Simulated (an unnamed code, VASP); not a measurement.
# Two plane-wave programs on Zr2C

The input INCAR:

```
SYSTEM = Zr2C
PREC     = Accurate       ! precision mode
ENCUT    = 600            ! plane-wave cutoff, eV
EDIFF    = 1E-6           ! SCF threshold, eV
ISMEAR   = 0              ! smearing method
SIGMA    = 0.2            ! smearing width, eV
LREAL    = .FALSE.        ! projectors in reciprocal space
LASPH    = .TRUE.         ! aspherical terms in the spheres
NELM     = 100            ! most SCF steps
ALGO     = Normal         ! electronic algorithm
ISIF     = 3              ! what is computed and relaxed
LWAVE    = .FALSE.        ! write WAVECAR
LCHARG   = .FALSE.        ! write CHGCAR
GGA      = PE             ! functional
IBRION   = 2              ! ionic algorithm
NSW      = 80             ! ionic steps
EDIFFG   = -0.025         ! ionic threshold
```

File KPOINTS:

```
regular mesh
0
G
  6 6 4
  0 0 0
```

Contents of POSCAR:

```
Zr2C
1.0
    3.2758697603     -0.0362561451     -0.0375592218
   -1.7090152595      0.9717700674      5.5448512071
    0.0627974854     -5.8196065724      0.0174859524
Zr C
4 2
Direct
    0.3542115303      0.7480350235      0.1344088379
    0.8797467979      0.7394663633      0.6319696435
    0.1913776071      0.2274268252      0.3586841468
    0.5874547077      0.2736015955      0.8633769499
   -0.0530578262     -0.0114117821     -0.0235397346
    0.5402671833      0.0228819746      0.5351001564
```

Input for the unnamed code:

```yaml
crystal:
  lattice:
    - [3.2758697603, -0.0362561451, -0.0375592218]
    - [-1.7090152595, 0.9717700674, 5.5448512071]
    - [0.0627974854, -5.8196065724, 0.0174859524]
  atoms:
    - { symbol: Zr, position: [0.3542115303, 0.7480350235, 0.1344088379] }
    - { symbol: Zr, position: [0.8797467979, 0.7394663633, 0.6319696435] }
    - { symbol: Zr, position: [0.1913776071, 0.2274268252, 0.3586841468] }
    - { symbol: Zr, position: [0.5874547077, 0.2736015955, 0.8633769499] }
    - { symbol: C, position: [-0.0530578262, -0.0114117821, -0.0235397346] }
    - { symbol: C, position: [0.5402671833, 0.0228819746, 0.5351001564] }
basis:
  ecutwfc: 420
kpoints:
  mp_grid: { grid: [6, 6, 4] }
hamiltonian:
  xc: pbe
scf:
  occupations: { method: gaussian, width: 0.2 }
  lower_state_search: "off"
output:
  forces: true
  stress: true
  eigenvalues: true
relax:
  adjacent_minimum: "off"
  f_tol: 0.025
  max_steps: 60
  cell: { stress_tol: 0.25 }
```

Change from the starting cell: cell x2, atoms moved at random (sigma 0.1 Å) and cell strained at random (1.5 %), then relaxed without symmetry.

Alike in both runs: task relaxation of cell and atoms; functional PBE; k mesh 6 × 6 × 4; occupations gaussian, width 0.2 eV; no spin polarisation.

|  | VASP | unnamed code |
| --- | --- | --- |
| version | VASP 6.6.1 | unnamed code |
| potentials or method | VASP PAW PBE potentials, release 64 (Zr_sv, C), cutoff 600 eV | scalar-relativistic, plane waves, PAW |
| valence electrons in the cell | 56 | 56 |

The unnamed code gave:

```
gap on the k mesh at the Fermi level, each at its own relaxed structure (eV) : none
relaxed volume (Å³/atom)                                                     : 17.31
relaxed length of the cell vector where the two differ most (Å)              : 5.722
```

**Question.** Estimate VASP's values.

**Answer.** gap on the k mesh at the Fermi level, each at its own relaxed structure (eV): none; relaxed volume (Å³/atom): 17.29; relaxed length of the cell vector where the two differ most (Å): 5.720.

A gap of «none» marks a metal or a gap that the smearing closes.

Cost of the runs:

- unnamed code: 137 s of wall time on 1 thread of an Arm Neoverse V1, started by `dft run input.yaml --threads 1 --pin off --max-ram 3072MiB --backend cpu --events-out ev --progress --plain --runs-dir out`.

Each time is that of a single run on a host shared with other jobs, which can slow it. The unnamed code's time covers its whole relaxation, of 5 steps. The unnamed code was a development build.
